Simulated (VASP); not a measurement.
# KTiNi4 (P4/mmm) in VASP: single point with PBE

Aim: the single point of KTiNi4 with PBE.

Everything below comes from runs of VASP 6.6.1. Logs are shortened: lines on timing, memory, paths and dates and some standing lists are left out, and cuts for length are marked.

## 1. The cell of the first run

It takes space group P4/mmm (No. 123, tetragonal). The conventional cell has a = 3.382 Å, b = 3.382 Å, c = 9.363 Å, α = 90.00°, β = 90.00°, γ = 90.00°. K (site symmetry 4/mmm) has 8 Ni at 3.34 Å and 4 K at 3.38 Å within 4.4 Å. Within 3.4 Å of Ti (site symmetry 4/mmm) lie 8 Ni at 2.47 Å and 4 Ti at 3.38 Å. Within 3.2 Å of Ni (site symmetry 2mm) lie 4 Ni at 2.39 Å and 2 Ti at 2.47 Å. Ni (site symmetry 2mm) has 4 Ni at 2.39 Å and 2 Ti at 2.47 Å within 3.2 Å.

## 2. Single point, PBE

INCAR

```
  ALGO = Normal
  EDIFF = 1E-6
  ENCUT = 600
  GGA = PE
  GGA_COMPAT = F
  ISIF = 2
  ISMEAR = 0
  LASPH = T
  LCHARG = T
  LELF = T
  LREAL = F
  LVHAR = T
  LWAVE = F
  NBANDS = 73
  NELM = 120
  PREC = Accurate
  SIGMA = 0.2
```

KPOINTS

```
k-points
0
Gamma
  6 4 4
```

POSCAR

```
KTiNi4
1.0
    0.0000000000     -3.3822411671      0.0000000000
   -6.7644823341      0.0000000000      0.0000000000
    0.0000000000      0.0000000000     -9.3628190319
K Ti Ni
2 2 8
Direct
    0.0000000000      0.5000000000      0.0000000000
    0.0000000000      0.0000000000      0.0000000000
    0.5000000000      0.7500000000      0.5000000000
    0.5000000000      0.2500000000      0.5000000000
    0.5000000000      1.0000000000      0.3076722593
    0.5000000000      0.5000000000      0.3076722593
    1.0000000000      0.7500000000      0.6923277407
    1.0000000000      0.2500000000      0.6923277407
    0.5000000000      0.5000000000      0.6923277407
    0.5000000000      0.0000000000      0.6923277407
    1.0000000000      0.7500000000      0.3076722593
    1.0000000000      0.2500000000      0.3076722593
```

Potentials or basis: VASP PAW PBE potentials, release 64 (K_sv, Ti_sv, Ni).

Run with:

```sh
$ cat potpaw_PBE.64/K_sv/POTCAR potpaw_PBE.64/Ti_sv/POTCAR potpaw_PBE.64/Ni/POTCAR > POTCAR
$ mpirun -np 1 vasp_std > vasp.out
```

OUTCAR:

```text
EDIFF = 1E-6
   ENCUT = 600
   GGA = PE
   ISIF = 2
   ISMEAR = 0
   LASPH = T
   LREAL = F
   NELM = 120
   PREC = Accurate

 ion  position               nearest neighbor table
   1  0.000  0.500  0.000-   7 3.34   8 3.34  11 3.34  12 3.34   6 3.34   9 3.34   6 3.34   9 3.34
                             2 3.38   2 3.38
   2  0.000  0.000  0.000-   7 3.34   8 3.34  11 3.34  12 3.34   5 3.34  10 3.34   5 3.34  10 3.34
                             1 3.38   1 3.38
   3  0.500  0.750  0.500-   5 2.47   6 2.47   9 2.47  10 2.47   7 2.47  11 2.47   7 2.47  11 2.47
[... 15 lines left out ...]
  11  0.000  0.750  0.308-   5 2.39   6 2.39   5 2.39   6 2.39   3 2.47   3 2.47   1 3.34   2 3.34

  12  0.000  0.250  0.308-   5 2.39   6 2.39   5 2.39   6 2.39   4 2.47   4 2.47   1 3.34   2 3.34

  LATTYP: Found a simple orthorhombic cell.
 ALAT       =     3.3822411671
 B/A-ratio  =     2.0000000000
 C/A-ratio  =     2.7682292803

  Lattice vectors:

 A1 = (   0.0000000000,  -3.3822411671,   0.0000000000)
 A2 = (  -6.7644823341,   0.0000000000,   0.0000000000)
 A3 = (   0.0000000000,   0.0000000000,  -9.3628190319)

Analysis of symmetry for initial positions (statically):
=====================================================================
 Subroutine PRICEL returns following result:

  LATTYP: Found a simple tetragonal cell.
 ALAT       =     3.3822411671
 C/A-ratio  =     2.7682292803

  Lattice vectors:

 A1 = (   0.0000000000,  -3.3822411671,   0.0000000000)
 A2 = (  -3.3822411671,   0.0000000000,   0.0000000000)
 A3 = (   0.0000000000,   0.0000000000,  -9.3628190319)

   2 primitive cells build up your supercell.

 Routine SETGRP: Setting up the symmetry group for a
 simple orthorhombic supercell.

 Subroutine GETGRP returns: Found  8 space group operations
 (whereof  8 operations were pure point group operations)
 out of a pool of  8 trial point group operations.

The static configuration has the point symmetry D_2h.

Analysis of symmetry for dynamics (positions and initial velocities):
=====================================================================
 Subroutine PRICEL returns following result:

  LATTYP: Found a simple tetragonal cell.
 ALAT       =     3.3822411671
 C/A-ratio  =     2.7682292803

  Lattice vectors:

 A1 = (   0.0000000000,  -3.3822411671,   0.0000000000)
[... 121 lines left out ...]
   LREAL  =      F    real-space projection
[... 7 lines left out ...]
   TEBEG  =    0.0;   TEEND  =   0.0 temperature during run
   PSTRESS=    0.0 pullay stress
   NELECT =     122.0000    total number of electrons
   NUPDOWN=      -1.0000    fix difference up-down
   EMIN   =  10.00;   EMAX   =-10.00  energy-range for DOS
   EFERMI =   0.00;   METHOD = LEGACY
   ISMEAR =     0;   SIGMA  =   0.20  broadening in eV -4-tet -1-fermi 0-gaus
   EFERMI_NEDOS =   21; number of points for ismear=-14 and -15
   IALGO  =     38    algorithm
   IMIX   =      4    mixing-type and parameters
     AMIX     =   0.40;   BMIX     =  1.00
     AMIX_MAG =   1.60;   BMIX_MAG =  1.00
  volume/ion in A,a.u.               =      17.85       120.47
  Fermi-wavevector in a.u.,A,eV,Ry     =   1.356999  2.564356 25.054397  1.841446
  Thomas-Fermi vector in A             =   2.483955
   LORBIT       =      0    0 simple, 1 ext, 2 COOP (PROOUT), +10 PAW based schemes
   GGA     = PE    functional components
   LHFCALC =     F    Hartree Fock is set to
   AEXX    =    0.0000 exact exchange contribution
   IVDW    =     0    specifies the selected vdW correction
   LEPSILON=     F    determine dielectric tensor
   LRPA    =     F    only Hartree local field effects (RPA)
 non-spin polarized calculation
 Gauss-broadening in eV      SIGMA  =   0.20
  energy-cutoff  :      600.00
  volume of cell :      214.21
 maximum number of plane-waves:      7192
 NGX is ok and might be reduce to    28

 number of electron     121.9999999 magnetization

 Free energy of the ion-electron system (eV)
  ---------------------------------------------------
  ext. energy  EPLUGINS =         0.00000000
  ---------------------------------------------------
  free energy    TOTEN  =       -59.01819160 eV

  energy without entropy =      -58.83083735  energy(sigma->0) =      -58.92451448

 E-fermi :   5.2322     XC(G=0): -10.3518

 val. band max:        5.2307359500   @ k =   0.3333   0.0000   0.0000
 cond. band min:       5.2723129278   @ k =   0.1667   0.5000   0.2500
 fundamental gap:      0.0415769778
 Fermi energy:         5.2322199000

 k-point     1 :       0.0000    0.0000    0.0000
  band No.  band energies     occupation
      1     -51.9621      2.00000
      2     -51.9562      2.00000
      3     -28.2813      2.00000
      4     -28.2017      2.00000
      5     -28.2010      2.00000
      6     -28.1954      2.00000
[... 1813 lines left out ...]
     72       7.1466      0.00000
     73       7.4564      0.00000

 [... further k-points ...]

------------------------ aborting loop because EDIFF is reached ----------------------------------------

  FORCE on cell =-STRESS in cart. coord.  units (eV):
  Direction    XX          YY          ZZ          XY          YZ          ZX
  --------------------------------------------------------------------------------------
  -------------------------------------------------------------------------------------
  Total       -0.0111504     -0.5130826      0.1214370      0.0000000      0.0000000      0.0000000
  in kB       -0.0833981     -3.8375325      0.9082718      0.0000000      0.0000000      0.0000000
  external PRESSURE =      -1.0042196 kB  Pullay stress =       0.0000000 kB

 VOLUME and BASIS-vectors are now :
 -----------------------------------------------------------------------------
  energy-cutoff  :      600.00
  volume of cell :      214.21
      direct lattice vectors                 reciprocal lattice vectors
     0.000000000 -3.382241167  0.000000000     0.000000000 -0.295661944  0.000000000
    -6.764482334  0.000000000  0.000000000    -0.147830972  0.000000000  0.000000000
     0.000000000  0.000000000 -9.362819032     0.000000000  0.000000000 -0.106805439

 POSITION                                       TOTAL-FORCE (eV/Angst)
 -----------------------------------------------------------------------------------
     -3.38224      0.00000      0.00000        -0.000000     -0.000000     -0.000000
      0.00000      0.00000      0.00000        -0.000000     -0.000000     -0.000000
     -5.07336     -1.69112     -4.68141        -0.000000     -0.000000      0.000000
     -1.69112     -1.69112     -4.68141         0.000000     -0.000000      0.000000
      0.00000     -1.69112     -2.88068        -0.000000     -0.000000     -0.000429
     -3.38224     -1.69112     -2.88068         0.000000     -0.000000     -0.000429
     -5.07336      0.00000     -6.48214        -0.000000      0.000000     -0.008960
     -1.69112      0.00000     -6.48214        -0.000000      0.000000     -0.008960
     -3.38224     -1.69112     -6.48214         0.000000      0.000000      0.000429
      0.00000     -1.69112     -6.48214        -0.000000      0.000000      0.000429
     -5.07336      0.00000     -2.88068        -0.000000     -0.000000      0.008960
     -1.69112      0.00000     -2.88068        -0.000000     -0.000000      0.008960
 -----------------------------------------------------------------------------------
    total drift:                               -0.000000     -0.000000     -0.000000

  FREE ENERGIE OF THE ION-ELECTRON SYSTEM (eV)
  ---------------------------------------------------
  free  energy   TOTEN  =       -59.0181916042 eV

  energy  without entropy=      -58.8308373475  energy(sigma->0) =      -58.92451448
```

stdout:

```text
POSCAR found type information on POSCAR K TiNi
 POSCAR found :  3 types and      12 ions
 scaLAPACK will be used
 LDA part: xc-table for (Slater+PW92), standard interpolation
 POSCAR, INCAR and KPOINTS ok, starting setup
 FFT: planning ... GRIDC
 FFT: planning ... GRID_SOFT
 FFT: planning ... GRID
 WAVECAR not read
 entering main loop
```

Wall time 35 min (1 thread of Intel Xeon 8259CL, shared host); peak memory 0.7 GiB.

What came out:

```
Free energy            : -59.0182 eV
Pressure               : -0.1 GPa
Largest force          : 0.009 eV/Å
Band gap on the k mesh : zero (bands 61 and 62 overlap by 0.83 eV)
```

Forces on the atoms (eV/Å):
```
K    0.000  0.000  0.000
K    0.000  0.000  0.000
Ti   0.000  0.000  0.000
Ti   0.000  0.000  0.000
Ni   0.000  0.000  0.000
Ni   0.000  0.000  0.000
Ni   0.000  0.000 -0.009
Ni   0.000  0.000 -0.009
Ni   0.000  0.000  0.000
Ni   0.000  0.000  0.000
Ni   0.000  0.000  0.009
Ni   0.000  0.000  0.009
```

Spin polarisation is off, so any magnetic state and its effect on volume and gap are missing.

The gap in the log of VASP goes by the Fermi energy; the results here count the filled bands.